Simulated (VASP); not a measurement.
# Yb (Im-3m) in VASP: a series of runs

Runs on Yb. Level: LDA. Tasks: single point.

Everything below comes from runs of VASP 6.6.1. Logs are shortened: lines on timing, memory, paths and dates and some standing lists are left out, and cuts for length are marked.

### Step 1. The cell of the first run

The structure is cubic, space group Im-3m (No. 229). Conventional cell: a = 4.360 Å, b = 4.360 Å, c = 4.360 Å, α = 90.00°, β = 90.00°, γ = 90.00°. Within 5.0 Å of Yb (site symmetry m-3m) lie 14 Yb at 3.78 to 4.36 Å.

This isn't the form of Yb at room conditions, which is fcc.

### Step 2. Single point, LDA

The input, INCAR:

```
  ALGO = Normal
  EDIFF = 1E-6
  ENCUT = 600
  GGA = CA
  GGA_COMPAT = False
  ISIF = 2
  ISMEAR = 1
  LASPH = True
  LCHARG = False
  LMAXMIX = 6
  LREAL = False
  LWAVE = False
  NBANDS = 18
  NELM = 200
  PREC = Accurate
  SIGMA = 0.15
```

The input, KPOINTS:

```
k-points
0
Gamma
  8 8 8
```

The input, POSCAR:

```
Yb
1.0
   -2.1797921941      2.1797921941      2.1797921941
    2.1797921941     -2.1797921941      2.1797921941
    2.1797921941      2.1797921941     -2.1797921941
Yb
1
Direct
    0.0000000000      0.0000000000      0.0000000000
```

Potentials or basis: VASP PAW PBE potentials, release 64 (Yb).

Run with:

```console
cat potpaw_PBE.64/Yb/POTCAR > POTCAR
mpirun -np 1 vasp_std > vasp.out
```

OUTCAR:

```text
EDIFF = 1E-6
   ENCUT = 600
   GGA = CA
   ISIF = 2
   ISMEAR = 1
   LASPH = True
   LREAL = False
   NELM = 200
   PREC = Accurate

 ion  position               nearest neighbor table
   1  0.000  0.000  0.000-

  LATTYP: Found a body centered cubic cell.
 ALAT       =     4.3595843882

  Lattice vectors:

 A1 = (  -2.1797921941,   2.1797921941,   2.1797921941)
 A2 = (   2.1797921941,  -2.1797921941,   2.1797921941)
 A3 = (   2.1797921941,   2.1797921941,  -2.1797921941)

Analysis of symmetry for initial positions (statically):
=====================================================================
 Subroutine PRICEL returns:
 Original cell was already a primitive cell.

 Routine SETGRP: Setting up the symmetry group for a
 body centered cubic supercell.

 Subroutine GETGRP returns: Found 48 space group operations
 (whereof 48 operations were pure point group operations)
 out of a pool of 48 trial point group operations.

The static configuration has the point symmetry O_h .

Analysis of symmetry for dynamics (positions and initial velocities):
=====================================================================
 Subroutine PRICEL returns:
 Original cell was already a primitive cell.

 Routine SETGRP: Setting up the symmetry group for a
 body centered cubic supercell.

 Subroutine GETGRP returns: Found 48 space group operations
 (whereof 48 operations were pure point group operations)
 out of a pool of 48 trial point group operations.

The dynamic configuration has the point symmetry O_h .

 Subroutine INISYM returns: Found 48 space group operations
 (whereof 48 operations are pure point group operations),
 and found     1 'primitive' translations

----------------------------------------------------------------------------------------

                                     Primitive cell

  volume of cell :      41.4291

  direct lattice vectors                    reciprocal lattice vectors
    -2.179792194  2.179792194  2.179792194     0.000000000  0.229379664  0.229379664
     2.179792194 -2.179792194  2.179792194     0.229379664  0.000000000  0.229379664
     2.179792194  2.179792194 -2.179792194     0.229379664  0.229379664  0.000000000

  length of vectors
     3.775510830  3.775510830  3.775510830     0.324391831  0.324391831  0.324391831

  position of ions in fractional coordinates (direct lattice)
     0.000000000  0.000000000  0.000000000

  ion indices of the primitive-cell ions
   primitive index   ion index
                 1           1

----------------------------------------------------------------------------------------

 KPOINTS: k-points

Automatic generation of k-mesh.
 Grid dimensions read from file:
 generate k-points for:    8    8    8

 Generating k-lattice:

  Cartesian coordinates                     Fractional coordinates (reciprocal lattice)
     0.000000000  0.028672458  0.028672458     0.125000000  0.000000000  0.000000000
     0.028672458  0.000000000  0.028672458     0.000000000  0.125000000  0.000000000
     0.028672458  0.028672458  0.000000000     0.000000000  0.000000000  0.125000000

  Length of vectors
     0.040548979  0.040548979  0.040548979

  Shift w.r.t. Gamma in fractional coordinates (k-lattice)
     0.000000000  0.000000000  0.000000000

 Subroutine IBZKPT returns following result:
 ===========================================

 Found     29 irreducible k-points:

 Following reciprocal coordinates:
            Coordinates               Weight
  0.000000  0.000000  0.000000      1.000000
  0.125000  0.000000  0.000000     12.000000
  0.250000  0.000000  0.000000     12.000000
  0.375000  0.000000  0.000000     12.000000
  0.500000  0.000000  0.000000      6.000000
  0.125000  0.125000  0.000000     24.000000
[... 16 lines left out ...]
 -0.250000  0.250000  0.250000      6.000000
 -0.375000  0.375000  0.250000     24.000000
 [... further k-points ...]
   k-points           NKPTS =     29   k-points in BZ     NKDIM =     29   number of bands    NBANDS=     18
   number of dos      NEDOS =    301   number of ions     NIONS =      1
   total plane-waves  NPLWV =  27000
   dimension x,y,z NGX =    30 NGY =   30 NGZ =   30
   dimension x,y,z NGXF=    60 NGYF=   60 NGZF=   60
   ions per type =               1
   NGX,Y,Z   is equivalent  to a cutoff of  13.21, 13.21, 13.21 a.u.
   NGXF,Y,Z  is equivalent  to a cutoff of  26.42, 26.42, 26.42 a.u.
 SYSTEM =  unknown system
   PREC   = accura    normal or accurate (medium, high low for compatibility)
   ISTART =      0    job   : 0-new  1-cont  2-samecut
   ICHARG =      2    charge: 1-file 2-atom 10-const
   ISPIN  =      1    spin polarized calculation?
   LNONCOLLINEAR =      F non collinear calculations
   LSORBIT =      F    spin-orbit coupling
   LASPH  =      T    aspherical Exc in radial PAW
   ENCUT  =  600.0 eV  44.10 Ry    6.64 a.u.   7.54  7.54  7.54*2*pi/ulx,y,z
   NELM   =    200;   NELMIN=  2; NELMDL= -5     # of ELM steps
   EDIFF  = 0.1E-05   stopping-criterion for ELM
   LREAL  =      F    real-space projection
   EDIFFG = 0.1E-04   stopping-criterion for IOM
   NSW    =      0    number of steps for IOM
   IBRION =     -1    ionic relax: 0-MD 1-quasi-New 2-CG
   NFREE  =      0    steps in history (QN), initial steepest desc. (CG)
   ISIF   =      2    stress and relaxation
   ISYM   =      2    0-nonsym 1-usesym 2-fastsym
   POTIM  = 0.5000    time-step for ionic-motion
   TEBEG  =    0.0;   TEEND  =   0.0 temperature during run
   PSTRESS=    0.0 pullay stress
   NELECT =      24.0000    total number of electrons
   NUPDOWN=      -1.0000    fix difference up-down
   EMIN   =  10.00;   EMAX   =-10.00  energy-range for DOS
   EFERMI =   0.00;   METHOD = LEGACY
   ISMEAR =     1;   SIGMA  =   0.15  broadening in eV -4-tet -1-fermi 0-gaus
   EFERMI_NEDOS =   21; number of points for ismear=-14 and -15
   IALGO  =     38    algorithm
   IMIX   =      4    mixing-type and parameters
     AMIX     =   0.40;   BMIX     =  1.00
     AMIX_MAG =   1.60;   BMIX_MAG =  1.00
  volume/ion in A,a.u.               =      41.43       279.58
  Fermi-wavevector in a.u.,A,eV,Ry     =   1.364720  2.578946 25.340308  1.862460
  Thomas-Fermi vector in A             =   2.491011
   LORBIT       =      0    0 simple, 1 ext, 2 COOP (PROOUT), +10 PAW based schemes
   GGA     = CA    functional components
   LHFCALC =     F    Hartree Fock is set to
   AEXX    =    0.0000 exact exchange contribution
   IVDW    =     0    specifies the selected vdW correction
   LEPSILON=     F    determine dielectric tensor
   LRPA    =     F    only Hartree local field effects (RPA)
 non-spin polarized calculation
 Methfessel and Paxton  Order N= 1 SIGMA  =   0.15
  energy-cutoff  :      600.00
  volume of cell :       41.43
 maximum number of plane-waves:      1409
   NGX = 15   NGY = 15   NGZ = 15

 number of electron      24.0000010 magnetization

 Free energy of the ion-electron system (eV)
  ---------------------------------------------------
  ext. energy  EPLUGINS =         0.00000000
  ---------------------------------------------------
  free energy    TOTEN  =        -3.91347601 eV

  energy without entropy =       -3.99040313  energy(sigma->0) =       -3.93911838

 E-fermi :   0.7707     XC(G=0):  -9.1274

 val. band max:        0.7630385713   @ k =   0.5000   0.5000   0.3750
 cond. band min:       0.7860502818   @ k =   0.5000   0.5000   0.2500
 fundamental gap:      0.0230117105
 Fermi energy:         0.7707318770

 k-point     1 :       0.0000    0.0000    0.0000
  band No.  band energies     occupation
      1     -50.6004      2.00000
      2     -23.0573      2.00000
      3     -23.0573      2.00000
      4     -23.0573      2.00000
      5      -3.9411      2.00000
      6       0.5633      2.06475
[... 10 lines left out ...]
     17       5.2136      0.00000
     18      11.0124      0.00000

 k-point     2 :       0.1250    0.0000    0.0000
  band No.  band energies     occupation
      1     -50.5990      2.00000
      2     -23.0901      2.00000
      3     -23.0683      2.00000
      4     -23.0572      2.00000
      5      -3.6090      2.00000
      6       0.5650      2.06552
[... 10 lines left out ...]
     17       5.2201      0.00000
     18      11.2713      0.00000

 k-point     3 :       0.2500    0.0000    0.0000
  band No.  band energies     occupation
      1     -50.5956      2.00000
      2     -23.1682      2.00000
      3     -23.0948      2.00000
      4     -23.0570      2.00000
      5      -2.6859      2.00000
      6       0.5708      2.06784
[... 10 lines left out ...]
     17       5.3209      0.00000
     18      10.2415      0.00000

 k-point     4 :       0.3750    0.0000    0.0000
  band No.  band energies     occupation
      1     -50.5922      2.00000
      2     -23.2446      2.00000
      3     -23.1211      2.00000
      4     -23.0568      2.00000
      5      -1.4428      2.00000
      6       0.5690      2.06714
[... 10 lines left out ...]
     17       6.2342      0.00000
     18       8.2308      0.00000

 k-point     5 :       0.5000    0.0000    0.0000
  band No.  band energies     occupation
      1     -50.5908      2.00000
      2     -23.2757      2.00000
      3     -23.1319      2.00000
      4     -23.0567      2.00000
      5      -0.6824      2.00000
      6       0.5578      2.06205
[... 10 lines left out ...]
     17       7.3552      0.00000
     18       7.6200      0.00000

 k-point     6 :       0.1250    0.1250    0.0000
  band No.  band energies     occupation
      1     -50.5966      2.00000
      2     -23.1439      2.00000
      3     -23.0808      2.00000
      4     -23.0650      2.00000
      5      -2.9775      2.00000
      6       0.5651      2.06555
[... 10 lines left out ...]
     17       5.4304      0.00000
     18      10.7946      0.00000

 k-point     7 :       0.2500    0.1250    0.0000
  band No.  band energies     occupation
      1     -50.5932      2.00000
      2     -23.2126      2.00000
      3     -23.1124      2.00000
      4     -23.0680      2.00000
      5      -1.8545      2.00000
      6       0.5676      2.06660
[... 10 lines left out ...]
     17       5.6960      0.00000
     18       8.6843      0.00000

 k-point     8 :       0.3750    0.1250    0.0000
  band No.  band energies     occupation
      1     -50.5908      2.00000
      2     -23.2586      2.00000
      3     -23.1379      2.00000
      4     -23.0685      2.00000
      5      -0.6678      2.00000
      6       0.5670      2.06639
[... 10 lines left out ...]
     17       6.9076      0.00000
     18       7.4807      0.00000
[... 229 lines left out ...]
     17       7.2747      0.00000
     18       7.5241      0.00000

 k-point    20 :      -0.3750    0.5000    0.1250
  band No.  band energies     occupation
      1     -50.5888      2.00000
      2     -23.2449      2.00000
      3     -23.1687      2.00000
      4     -23.0983      2.00000
      5      -0.1308      2.00000
      6       0.5583      2.06233
[... 10 lines left out ...]
     17       7.0481      0.00000
     18       7.3514      0.00000

 k-point    21 :      -0.3750   -0.3750    0.1250
  band No.  band energies     occupation
      1     -50.5879      2.00000
      2     -23.2175      2.00000
      3     -23.2175      2.00000
      4     -23.1015      2.00000
      5       0.5015      2.02925
      6       0.5641      2.06513
[... 10 lines left out ...]
     17       6.0461      0.00000
     18       8.3965      0.00000

 k-point    22 :       0.2500    0.2500    0.2500
  band No.  band energies     occupation
      1     -50.5903      2.00000
      2     -23.1644      2.00000
      3     -23.1644      2.00000
      4     -23.1644      2.00000
      5       0.5777      2.06983
      6       0.6153      2.05696
[... 10 lines left out ...]
     17       5.8992      0.00000
     18       9.0623      0.00000

 k-point    23 :      -0.2500    0.2500    0.2500
  band No.  band energies     occupation
      1     -50.5912      2.00000
      2     -23.1709      2.00000
      3     -23.1348      2.00000
      4     -23.1348      2.00000
      5      -1.5397      2.00000
      6       0.5483      2.05680
[... 10 lines left out ...]
     17       5.3029      0.00000
     18       9.2838      0.00000

 k-point    24 :      -0.3750    0.3750    0.2500
  band No.  band energies     occupation
      1     -50.5882      2.00000
      2     -23.2211      2.00000
      3     -23.1629      2.00000
      4     -23.1400      2.00000
      5      -0.4130      2.00000
      6       0.5484      2.05689
[... 10 lines left out ...]
     17       5.9796      0.00000
     18       8.6984      0.00000

 [... further k-points ...]
[... 5 lines left out ...]
  --------------------------------------------------------------------------------------
  -------------------------------------------------------------------------------------
  Total       -1.6698667     -1.6698667     -1.6698667      0.0000000     -0.0000000     -0.0000000
  in kB      -64.5783769    -64.5783769    -64.5783769      0.0000000     -0.0000000     -0.0000000
  external PRESSURE =     -64.5783769 kB  Pullay stress =       0.0000000 kB

 VOLUME and BASIS-vectors are now :
 -----------------------------------------------------------------------------
  energy-cutoff  :      600.00
  volume of cell :       41.43
      direct lattice vectors                 reciprocal lattice vectors
    -2.179792194  2.179792194  2.179792194     0.000000000  0.229379664  0.229379664
     2.179792194 -2.179792194  2.179792194     0.229379664  0.000000000  0.229379664
     2.179792194  2.179792194 -2.179792194     0.229379664  0.229379664  0.000000000

 POSITION                                       TOTAL-FORCE (eV/Angst)
 -----------------------------------------------------------------------------------
      0.00000      0.00000      0.00000        -0.000000      0.000000      0.000000
 -----------------------------------------------------------------------------------
    total drift:                               -0.000000     -0.000000      0.000000

  FREE ENERGIE OF THE ION-ELECTRON SYSTEM (eV)
  ---------------------------------------------------
  free  energy   TOTEN  =        -3.9134760090 eV

  energy  without entropy=       -3.9904031295  energy(sigma->0) =       -3.93911838
```

Wall time 1.9 min (1 thread of Intel Xeon (Emerald Rapids), shared host); peak memory 0.18 GiB.

What came out:

* Free energy: -3.9135 eV
* Pressure: -6.5 GPa
* Band gap on the k mesh: zero (bands 12 and 13 overlap by 0.57 eV)

Caveat: the cell stands under tension; the PAW data sets were made with another functional, which shifts forces and pressure a little; spin-orbit coupling is left out, which moves the levels of the heavy elements.

### Step 3. Single point, LDA

This run uses another cell than the first one, of 39.84 Å³/atom.

The input, INCAR:

```
PREC = Accurate ; ENCUT = 600
EDIFF = 1E-6 ; ISMEAR = 1
SIGMA = 0.15 ; LREAL = F
LASPH = T ; NELM = 200
ALGO = Normal ; ISIF = 2
LWAVE = F ; LCHARG = F
GGA = CA ; NBANDS = 18
GGA_COMPAT = F ; LMAXMIX = 6
```

The input, KPOINTS:

```
regular mesh
0
Gamma
  8 8 8
```

The input, POSCAR:

```
Yb
1.0
   -2.1514800000      2.1514800000      2.1514800000
    2.1514800000     -2.1514800000      2.1514800000
    2.1514800000      2.1514800000     -2.1514800000
Yb
1
Direct
    0.0000000000      0.0000000000      0.0000000000
```

Potentials or basis: VASP PAW PBE potentials, release 64 (Yb).

Run with:

```console
cat potpaw_PBE.64/Yb/POTCAR > POTCAR
mpirun -np 1 vasp_std > vasp.out
```

OUTCAR:

```text
PREC = Accurate
   ENCUT = 600
   EDIFF = 1E-6
   ISMEAR = 1
   LREAL = F
   LASPH = T
   NELM = 200
   ISIF = 2
   GGA = CA

 ion  position               nearest neighbor table
   1  0.000  0.000  0.000-

  LATTYP: Found a body centered cubic cell.
 ALAT       =     4.3029600000

  Lattice vectors:

 A1 = (  -2.1514800000,   2.1514800000,   2.1514800000)
 A2 = (   2.1514800000,  -2.1514800000,   2.1514800000)
 A3 = (   2.1514800000,   2.1514800000,  -2.1514800000)

Analysis of symmetry for initial positions (statically):
[... 182 lines left out ...]
      2     -22.9039      2.00000
      3     -22.9039      2.00000
      4     -22.9039      2.00000
      5      -3.9175      2.00000
      6       0.6515      2.06076
[... 481 lines left out ...]
      5      -0.3026      2.00000
      6       0.6316      2.04902
[... 10 lines left out ...]
     17       6.2329      0.00000
     18       9.1340      0.00000

 [... further k-points ...]
[... 5 lines left out ...]
  --------------------------------------------------------------------------------------
  -------------------------------------------------------------------------------------
  Total       -1.0244326     -1.0244326     -1.0244326     -0.0000000     -0.0000000      0.0000000
  in kB      -41.2023557    -41.2023557    -41.2023557     -0.0000000     -0.0000000      0.0000000
  external PRESSURE =     -41.2023557 kB  Pullay stress =       0.0000000 kB

 VOLUME and BASIS-vectors are now :
 -----------------------------------------------------------------------------
  energy-cutoff  :      600.00
  volume of cell :       39.84
      direct lattice vectors                 reciprocal lattice vectors
    -2.151480000  2.151480000  2.151480000     0.000000000  0.232398163  0.232398163
     2.151480000 -2.151480000  2.151480000     0.232398163  0.000000000  0.232398163
     2.151480000  2.151480000 -2.151480000     0.232398163  0.232398163  0.000000000

 POSITION                                       TOTAL-FORCE (eV/Angst)
 -----------------------------------------------------------------------------------
      0.00000      0.00000      0.00000         0.000000      0.000000     -0.000000
 -----------------------------------------------------------------------------------
    total drift:                               -0.000000     -0.000000      0.000000

  FREE ENERGIE OF THE ION-ELECTRON SYSTEM (eV)
  ---------------------------------------------------
  free  energy   TOTEN  =        -3.9635188309 eV

  energy  without entropy=       -4.0397823405  energy(sigma->0) =       -3.98894000
```

stdout:

```text
POSCAR found type information on POSCAR Yb
 POSCAR found :  1 types and       1 ions
 scaLAPACK will be used
 -----------------------------------------------------------------------------
|                                                                             |
|                                                                             |
|     You enforced a specific xc type in the INCAR file but a different       |
|     I HOPE YOU KNOW WHAT YOU ARE DOING!                                     |
|                                                                             |
 -----------------------------------------------------------------------------

 LDA part: xc-table for (Slater(with rela. corr.)+CA(PZ))
 , standard interpolation
 POSCAR, INCAR and KPOINTS ok, starting setup
 FFT: planning ... GRIDC
 FFT: planning ... GRID_SOFT
 FFT: planning ... GRID
 WAVECAR not read
 entering main loop
```

Wall time 55 s (1 thread of Intel Xeon 8481C, shared host); peak memory 0.18 GiB.

Results:

* Free energy: -3.9635 eV
* Pressure: -4.1 GPa
* Band gap on the k mesh: zero (bands 12 and 13 overlap by 0.59 eV)

Levels at points of the mesh, in eV from the Fermi level:
| k point | band 10 | band 11 | band 12 | band 13 | band 14 | band 15 |
| --- | --- | --- | --- | --- | --- | --- |
| (0.00, 0.00, 0.00) | -0.10 | -0.10 | -0.07 | 2.80 | 2.80 | 2.80 |
| (0.50, 0.00, 0.00) | -0.13 | -0.11 | -0.09 | 0.60 | 1.37 | 4.20 |
| (0.50, 0.50, 0.50) | -0.18 | -0.10 | -0.10 | -0.10 | 4.77 | 4.77 |

Caveat: the cell stands under tension; the PAW data sets were made with another functional, which shifts forces and pressure a little; spin-orbit coupling is left out, which moves the levels of the heavy elements. Spin polarisation is off, so any magnetic state and its effect on volume and gap are missing.

The gap in the log of VASP goes by the Fermi energy; the results here count the filled bands.